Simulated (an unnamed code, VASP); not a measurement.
One calculation of Ba3TaGa3Si2O14, two programs

```
Ba Ta Ga Si O
1.0
     8.51500    0.00000    0.00000
    -4.25750    7.37421    0.00000
     0.00000    0.00000    5.19200
Ba Ta Ga Si O
3 1 3 2 14
Direct
  0.43212 0.00000 0.00000
  0.00000 0.43212 0.00000
  0.56788 0.56788 0.00000
  0.00000 0.00000 0.00000
  0.74520 0.00000 0.50000
  0.00000 0.74520 0.50000
  0.25480 0.25480 0.50000
  0.33333 0.66667 0.48170
  0.66667 0.33333 0.51830
  0.33333 0.66667 0.79000
  0.66667 0.33333 0.21000
  0.47490 0.29920 0.64400
  0.70080 0.17570 0.64400
  0.82430 0.52510 0.64400
  0.29920 0.47490 0.35600
  0.17570 0.70080 0.35600
  0.52510 0.82430 0.35600
  0.21700 0.10680 0.22470
  0.89320 0.11020 0.22470
  0.88980 0.78300 0.22470
  0.10680 0.21700 0.77530
  0.11020 0.89320 0.77530
  0.78300 0.88980 0.77530
```

Alike in both runs: task relaxation of the atoms; functional PBE; k mesh 3 × 3 × 4; occupations fermi-dirac, width 0.02 eV; no spin polarisation.

|  | VASP | unnamed code |
| --- | --- | --- |
| version | VASP 6.6.1 | unnamed code |
| potentials or method | VASP PAW PBE potentials, release 64 (Ba_sv, Ta_pv, Ga_d, Si, O) | plane-wave PAW, scalar-relativistic |
| plane-wave cutoff (eV) | 520 | 420 |
| valence electrons in the cell | 172 | 174 |

The unnamed code gave:

- gap on the k mesh at the Fermi level, each at its own relaxed structure (eV): 3.90

Task: Which values does VASP return?

Result: gap on the k mesh at the Fermi level, each at its own relaxed structure (eV): 3.88.

VASP's potentials hold 172 valence electrons a cell and the unnamed code's 174, so a difference there can come from the potentials and not from the codes. The unnamed code's warnings: stress scf threshold loose.

Neither program's run includes spin-orbit coupling.

Run times:

|  | VASP | unnamed code |
| --- | --- | --- |
| wall time | not given | 168 s |
| run on | 4 cores (one MPI rank each) | 2 threads |
| processor | Intel Xeon 6975P-C (Granite Rapids) | Intel Xeon at 2.5 GHz (Skylake/Cascade Lake) |
| launch command | `mpirun -np 4 vasp_std > vasp.out` | `dft run input.yaml --threads 2 --pin off --max-ram 5120MiB --backend cpu --events-out ev --progress --plain --runs-dir out` |

Each run was timed once on a shared host, so it is rough. The unnamed code's time covers its whole relaxation, of 6 steps. The unnamed code was a development build.
